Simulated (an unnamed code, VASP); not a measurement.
## In26GaP27: VASP beside the unnamed code

```
Ga In P
1.0
     0.00000    8.79150    8.79150
     8.79150    0.00000    8.79150
     8.79150    8.79150    0.00000
Ga In P
1 26 27
Cartesian
  0.0001 -0.0039 -0.0036
  2.9064 2.9098 0.0002
  5.8819 5.8817 0.0004
  2.9069 0.0007 2.9091
  5.8569 2.9323 2.9339
  8.7860 5.8824 2.9080
  5.8833 0.0008 5.8827
  8.7852 2.9085 5.8826
  11.7229 5.8607 5.8600
  0.0009 2.9082 2.9071
  2.9333 5.8582 2.9314
  5.8826 8.7917 2.9082
  2.9344 2.9309 5.8578
  5.8584 5.8573 5.8577
  8.7901 8.7913 5.8635
  5.8826 2.9091 8.7887
  8.7897 5.8633 8.7902
  11.7184 8.7913 8.7904
  -0.0021 5.8808 5.8806
  2.9071 8.7938 5.8809
  5.8581 11.7218 5.8584
  2.9072 5.8810 8.7917
  5.8631 8.7919 8.7913
  8.7897 11.7185 8.7915
  5.8584 5.8592 11.7214
  8.7894 8.7919 11.7180
  11.7238 11.7209 11.7215
  1.3817 1.3795 1.3802
  4.3953 4.3946 1.4573
  7.4059 7.4098 1.3811
  4.3954 1.4563 4.3950
  7.3314 4.3954 4.3946
  10.2539 7.3249 4.3969
  7.4061 1.3810 7.4088
  10.2547 4.3982 7.3235
  13.1858 7.3272 7.3272
  1.4584 4.3953 4.3957
  4.3946 7.3332 4.3961
  7.3267 10.2569 4.3973
  4.3940 4.3966 7.3325
  7.3237 7.3249 7.3245
  10.2567 10.2582 7.3245
  7.3251 4.3982 10.2562
  10.2565 7.3246 10.2571
  13.1862 10.2553 10.2532
  1.3812 7.4102 7.4086
  4.3953 10.2560 7.3279
  7.3245 13.1830 7.3252
  4.3951 7.3276 10.2546
  7.3235 10.2587 10.2579
  10.2547 13.1838 10.2582
  7.3252 7.3257 13.1832
  10.2529 10.2584 13.1841
  13.1854 13.1871 13.1863
```

Alike in both runs: functional PBE; k mesh 1 × 1 × 1; occupations gaussian, width 0.05 eV; collinear spin.

The unnamed code relaxed the structure, and its values are those at the end. VASP's run is a single point on that final structure, the one shown.

|  | VASP | unnamed code |
| --- | --- | --- |
| version | VASP 6.6.1 | unnamed code |
| potentials or method | VASP PAW PBE potentials, release 64 (Ga_d, In_d, P) | scalar-relativistic, plane waves, PAW |
| plane-wave cutoff (eV) | 400 | 420 |
| valence electrons in the cell | 486 | 486 |

|  | VASP | unnamed code | unnamed code less VASP |
| --- | --- | --- | --- |
| rms of the force components (eV/Å) | 0.010 | 0.010 | +0.0002 |
| net moment per atom (μB) | 0.00 | 0.00 | 0.000 |

With one functional, cell and mesh, what is left measures potentials, basis and numerics. The unnamed code's warnings: seeded moment not kept.

The k mesh is coarse, so the values compare programs but aren't converged.

How long it took:

|  | VASP | unnamed code |
| --- | --- | --- |
| wall time | not given | 21 s |
| run on | 1 core | 8 threads |
| processor | Intel Xeon Platinum 8375C (Ice Lake) | Intel Xeon 6975P-C (Granite Rapids) |
| launch command | `mpirun -np 1 vasp_gam > vasp.out` | `dft run input.yaml --threads 8 --pin off --max-ram 16384MiB --backend cpu --events-out ev --progress --plain --runs-dir out` |

Each time is that of a single run on a shared host, so it is rough. The unnamed code's time covers its whole relaxation, of 4 steps. The unnamed code was a development build. These times show the scale of the cost.
